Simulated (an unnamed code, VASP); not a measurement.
Two plane-wave programs on Sb

File INCAR:

```
SYSTEM = Sb
ALGO = Normal ; EDIFF = 1E-6
ENCUT = 520 ; ISIF = 2
ISMEAR = 1 ; LASPH = .True.
LCHARG = .False. ; LREAL = .False.
LWAVE = .False. ; NBANDS = 12
NELM = 80 ; PREC = Accurate
SIGMA = 0.2
```

The input KPOINTS:

```
k-points
0
Gamma
  9 9 9
  0 0 0
```

POSCAR

```
Sb
1.0
    2.1456002536      1.2387628840      3.6587425366
   -2.1456002536      1.2387628840      3.6587425366
    0.0000000000     -2.4775257680      3.6587425366
Sb
2
Direct
    0.2359371474      0.2359371474      0.2359371474
    0.7640628526      0.7640628526      0.7640628526
```

Input for the unnamed code:

```yaml
crystal:
  lattice:
    - [2.1456002536, 1.238762884, 3.6587425366]
    - [-2.1456002536, 1.238762884, 3.6587425366]
    - [0.0, -2.477525768, 3.6587425366]
  atoms:
    - { symbol: Sb, position: [0.2359371474, 0.2359371474, 0.2359371474] }
    - { symbol: Sb, position: [0.7640628526, 0.7640628526, 0.7640628526] }
hamiltonian:
  xc: lda
  pseudopotentials:
    kind: paw
    paw:
      Sb: "pseudopotentials/Sb.paw"
basis:
  ecutwfc: 420
  fft_grid_basis: typed
kpoints:
  mp_grid: { grid: [9, 9, 9], shift: [0, 0, 0] }
magnetization:
  spin_polarized: false
scf:
  occupations: { method: cold, width: 0.2 }
  lower_state_search: "off"
output:
  stress: true
  write_density: true
  write_potential: true
  elf: true
  volumetric_format: npy
```

Alike in both runs: task single point; functional LDA; k mesh 9 × 9 × 9; no spin polarisation.

```csv
,VASP,unnamed code
version,VASP 6.6.1,unnamed code
potentials or method,"VASP PAW LDA potentials, release 64 (Sb), cutoff 520 eV","plane waves (420 eV) with PAW, scalar-relativistic"
occupations,"methfessel-paxton of order 1, width 0.2 eV","cold, width 0.2 eV"
valence electrons in the cell,10,30
```

```tsv
	VASP	unnamed code	unnamed code less VASP
pressure (GPa)	0.3	0.0	-0.32
traceless stress, the component that is largest in VASP (GPa)	-0.08	-0.02	+0.063
```

LDA's correlation is that of Perdew and Zunger in VASP and of Perdew and Wang (1992) in the unnamed code. VASP's potentials hold 10 valence electrons a cell and the unnamed code's 30, so a difference there can come from the potentials and not from the codes.

Neither program's run includes spin-orbit coupling.

Time and hardware:

|  | unnamed code | VASP |
| --- | --- | --- |
| wall time | 5.5 s | not given |
| run on | 2 threads | 1 core |
| processor | Intel Xeon Platinum 8259CL (Skylake/Cascade Lake) | AMD EPYC 7R43 (Zen 3) |
| launch command | `dft run input.yaml --threads 2 --pin off --max-ram 5120MiB --backend cpu --events-out ev --progress --plain --runs-dir out` | `mpirun -np 1 vasp_std > vasp.out` |

Each run was timed once on a shared host, so it is rough. A time includes anything else that the run computed. The unnamed code was a development build.
